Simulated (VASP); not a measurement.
# BF (I-4m2) in VASP: relaxation of cell and atoms with PBE

Aim: the relaxation of cell and atoms of BF with PBE.

Everything below comes from runs of VASP 6.6.1. Logs are shortened: lines on timing, memory, paths and dates and some standing lists are left out, and cuts for length are marked.

### 1 The cell of the first run

It takes space group I-4m2 (No. 119, tetragonal). The conventional cell has a = 3.679 Å, b = 3.679 Å, c = 3.484 Å, α = 90.00°, β = 90.00°, γ = 90.00°. B (site symmetry -4m2) has 4 F at 2.04 Å within 2.7 Å. Within 2.7 Å of F (site symmetry -4m2) lie 4 B at 2.04 Å.

The cell was generated, and may not be a known phase.

### 2 Relaxation of cell and atoms, PBE

INCAR

```
SYSTEM = BF
  PREC = Accurate
  ENCUT = 600
  EDIFF = 1E-7
  ISMEAR = 0
  SIGMA = 0.2
  LREAL = .FALSE.
  LASPH = .TRUE.
  NELM = 120
  ALGO = Normal
  ISIF = 3
  LWAVE = .FALSE.
  LCHARG = .FALSE.
  GGA = PE
  IBRION = 2
  NSW = 36
  EDIFFG = -0.08
  GGA_COMPAT = .FALSE.
  NELMIN = 4
```

KPOINTS

```
Automatic mesh
0
G
  8 8 8
  0 0 0
```

POSCAR

```
BF
1.0
   -1.8396735400      1.8396735400      1.7418031000
    1.8396735400     -1.8396735400      1.7418031000
    1.8396735400      1.8396735400     -1.7418031000
B F
1 1
Direct
    0.2500000000      0.7500000000      0.5000000000
    0.0000000000      0.0000000000      0.0000000000
```

Potentials or basis: VASP PAW PBE potentials, release 64 (B, F).

Started as:

```sh
$ cat potpaw_PBE.64/B/POTCAR potpaw_PBE.64/F/POTCAR > POTCAR
$ mpirun -np 1 vasp_std > vasp.out
```

OUTCAR:

```text
SYSTEM = BF
   PREC = Accurate
   ENCUT = 600
   EDIFF = 1E-7
   ISMEAR = 0
   LREAL = .FALSE.
   LASPH = .TRUE.
   NELM = 120
   ISIF = 3
   GGA = PE
   IBRION = 2
   NSW = 36
   EDIFFG = -0.08
   NELMIN = 4

 ion  position               nearest neighbor table
   1  0.250  0.750  0.500-   2 2.04   2 2.04   2 2.04   2 2.04
   2  0.000  0.000  0.000-   1 2.04   1 2.04   1 2.04   1 2.04

  LATTYP: Found a body centered tetragonal cell.
 ALAT       =     3.6793470800
 C/A-ratio  =     0.9468001045

  Lattice vectors:

 A1 = (  -1.8396735400,   1.8396735400,   1.7418031000)
 A2 = (   1.8396735400,  -1.8396735400,   1.7418031000)
 A3 = (   1.8396735400,   1.8396735400,  -1.7418031000)

Analysis of symmetry for initial positions (statically):
=====================================================================
 Subroutine PRICEL returns:
 Original cell was already a primitive cell.

 Routine SETGRP: Setting up the symmetry group for a
 body centered tetragonal supercell.

 Subroutine GETGRP returns: Found  8 space group operations
 (whereof  8 operations were pure point group operations)
 out of a pool of 16 trial point group operations.

The static configuration has the point symmetry D_2d.

Analysis of symmetry for dynamics (positions and initial velocities):
=====================================================================
 Subroutine PRICEL returns:
 Original cell was already a primitive cell.

 Routine SETGRP: Setting up the symmetry group for a
 body centered tetragonal supercell.

 Subroutine GETGRP returns: Found  8 space group operations
 (whereof  8 operations were pure point group operations)
 out of a pool of 16 trial point group operations.

The dynamic configuration has the point symmetry D_2d.

 Subroutine INISYM returns: Found  8 space group operations
 (whereof  8 operations are pure point group operations),
 and found     1 'primitive' translations

----------------------------------------------------------------------------------------

                                     Primitive cell

  volume of cell :      23.5798

  direct lattice vectors                    reciprocal lattice vectors
    -1.839673540  1.839673540  1.741803100     0.000000000  0.271787352  0.287058853
     1.839673540 -1.839673540  1.741803100     0.271787352  0.000000000  0.287058853
     1.839673540  1.839673540 -1.741803100     0.271787352  0.271787352  0.000000000
[... 101 lines left out ...]
   IALGO  =     38    algorithm
   IMIX   =      4    mixing-type and parameters
     AMIX     =   0.40;   BMIX     =  1.00
     AMIX_MAG =   1.60;   BMIX_MAG =  1.00
  volume/ion in A,a.u.               =      11.79        79.56
  Fermi-wavevector in a.u.,A,eV,Ry     =   1.229970  2.324307 20.583261  1.512827
  Thomas-Fermi vector in A             =   2.364837
   LORBIT       =      0    0 simple, 1 ext, 2 COOP (PROOUT), +10 PAW based schemes
   GGA     = PE    functional components
   LHFCALC =     F    Hartree Fock is set to
   AEXX    =    0.0000 exact exchange contribution
   IVDW    =     0    specifies the selected vdW correction
   LEPSILON=     F    determine dielectric tensor
   LRPA    =     F    only Hartree local field effects (RPA)
 conjugate gradient relaxation of ions
 non-spin polarized calculation
 Gauss-broadening in eV      SIGMA  =   0.20
  energy-cutoff  :      600.00
  volume of cell :       23.58
 maximum number of plane-waves:       807
 NGX is ok and might be reduce to    28

--------------------------------------- Ionic step        1  -------------------------------------------

 number of electron      10.0000000 magnetization

 number of electron       9.9999997 magnetization

 Free energy of the ion-electron system (eV)
  ---------------------------------------------------
  ext. energy  EPLUGINS =         0.00000000
  ---------------------------------------------------
  free energy    TOTEN  =        -6.52892875 eV

  energy without entropy =       -6.52734234  energy(sigma->0) =       -6.52813554

------------------------ aborting loop because EDIFF is reached ----------------------------------------

  FORCE on cell =-STRESS in cart. coord.  units (eV):
  Direction    XX          YY          ZZ          XY          YZ          ZX
  --------------------------------------------------------------------------------------
  -------------------------------------------------------------------------------------
  Total        2.0284729      2.0284729      0.9088252      0.0000000     -0.0000000      0.0000000
  in kB      137.8285615    137.8285615     61.7519031      0.0000000     -0.0000000      0.0000000
  external PRESSURE =     112.4696753 kB  Pullay stress =       0.0000000 kB
[... 59 lines left out ...]
--------------------------------------- Ionic step        3  -------------------------------------------

 number of electron      10.0000006 magnetization

 Free energy of the ion-electron system (eV)
  ---------------------------------------------------
  ext. energy  EPLUGINS =         0.00000000
  ---------------------------------------------------
  free energy    TOTEN  =        -6.67048194 eV

  energy without entropy =       -6.67046675  energy(sigma->0) =       -6.67047435

 E-fermi :   0.9298     XC(G=0):  -8.8537

 val. band max:        0.5047495878   @ k =   0.5000   0.5000   0.0000
 cond. band min:       1.3350199518   @ k =   0.5000   0.5000   0.0000
 fundamental gap:      0.8302703640
 Fermi energy:         0.9298115262

 k-point     1 :       0.0000    0.0000    0.0000
  band No.  band energies     occupation
      1     -22.7496      2.00000
      2      -4.4801      2.00000
      3      -4.0553      2.00000
      4      -4.0553      2.00000
      5      -3.4585      2.00000
      6       4.2555      0.00000
      7       4.9703      0.00000
      8       4.9703      0.00000
      9      13.0179      0.00000
[... 265 lines left out ...]
 k-point    24 :       0.3750    0.1250    0.1250
  band No.  band energies     occupation
      1     -22.5302      2.00000
      2      -6.3042      2.00000
      3      -4.9528      2.00000
      4      -4.0975      2.00000
      5      -0.3416      2.00000
      6       2.4911      0.00000
      7       3.7635      0.00000
      8       4.5783      0.00000
      9      13.2892      0.00000

 [... further k-points ...]

------------------------ aborting loop because EDIFF is reached ----------------------------------------

  FORCE on cell =-STRESS in cart. coord.  units (eV):
  Direction    XX          YY          ZZ          XY          YZ          ZX
  --------------------------------------------------------------------------------------
  -------------------------------------------------------------------------------------
  Total       -0.0974780     -0.0974780     -0.0250075      0.0000000      0.0000000      0.0000000
  in kB       -5.5871673     -5.5871673     -1.4333622      0.0000000      0.0000000      0.0000000
  external PRESSURE =      -4.2025656 kB  Pullay stress =       0.0000000 kB
[... 17 lines left out ...]
  FREE ENERGIE OF THE ION-ELECTRON SYSTEM (eV)
  ---------------------------------------------------
  free  energy   TOTEN  =        -6.6704819431 eV

  energy  without entropy=       -6.6704667472  energy(sigma->0) =       -6.67047435

 reached required accuracy - stopping structural energy minimisation
```

OSZICAR:

```text
N       E                     dE             d eps       ncg     rms          rms(c)
DAV:   1     0.282551493742E+02    0.28255E+02   -0.54436E+03  1086   0.111E+03
[... 27 lines left out ...]
DAV:   2    -0.672299001274E+01    0.26711E+00   -0.38158E+00  1119   0.159E+01    0.148E+00
DAV:   3    -0.667420930750E+01    0.48781E-01   -0.44528E-01  1084   0.507E+00    0.479E-01
DAV:   4    -0.667057475637E+01    0.36346E-02   -0.94272E-03  1092   0.975E-01    0.835E-02
DAV:   5    -0.667047685996E+01    0.97896E-04   -0.30956E-04  1137   0.172E-01    0.185E-02
DAV:   6    -0.667048515861E+01   -0.82987E-05   -0.72765E-05  1115   0.837E-02    0.132E-02
DAV:   7    -0.667048195756E+01    0.32011E-05   -0.29094E-05  1140   0.437E-02    0.304E-03
DAV:   8    -0.667048194311E+01    0.14458E-07   -0.74619E-07  1098   0.800E-03
   3 F= -.66704819E+01 E0= -.66704743E+01  d E =-.141553E+00
```

It took 23 s on 1 thread of Intel Xeon 8481C, shared host; peak memory 0.16 GiB.

What came out:

```
Free energy                           : -6.6705 eV
Relaxed volume                        : 13.98 Å³/atom
Relaxed cell                          : a = 3.318 Å, b = 3.318 Å, c = 3.318 Å, α = 107.08°, β = 107.08°, γ = 114.38°
Space group after relaxing (to 0.1 Å) : I-4m2 (No. 119)
Energy gained by relaxing             : 70.8 meV/atom
Ionic steps                           : 3
Pressure after relaxing               : -0.4 GPa
Band gap on the k mesh                : 0.83 eV
```

Step by step:
```csv
step,energy change (eV),largest force (eV/Å),pressure (GPa),volume (Å³)
1,0.0000,0.0000,11.25,23.58
2,-0.1317,0.0000,2.53,26.51
3,-0.1416,0.0000,-0.42,27.95
```

Final structure:
```xyz
2
Lattice="-1.9716 1.9716 1.7978 1.9716 -1.9716 1.7978 1.9716 1.9716 -1.7978" Properties=species:S:1:pos:R:3 pbc="T T T"
B     1.9716    0.0000    0.8989
F     0.0000    0.0000    0.0000
```

Caveat: the volume moved by over 15 % at a fixed basis, so the end points are rough. A k mesh can miss the band edges.
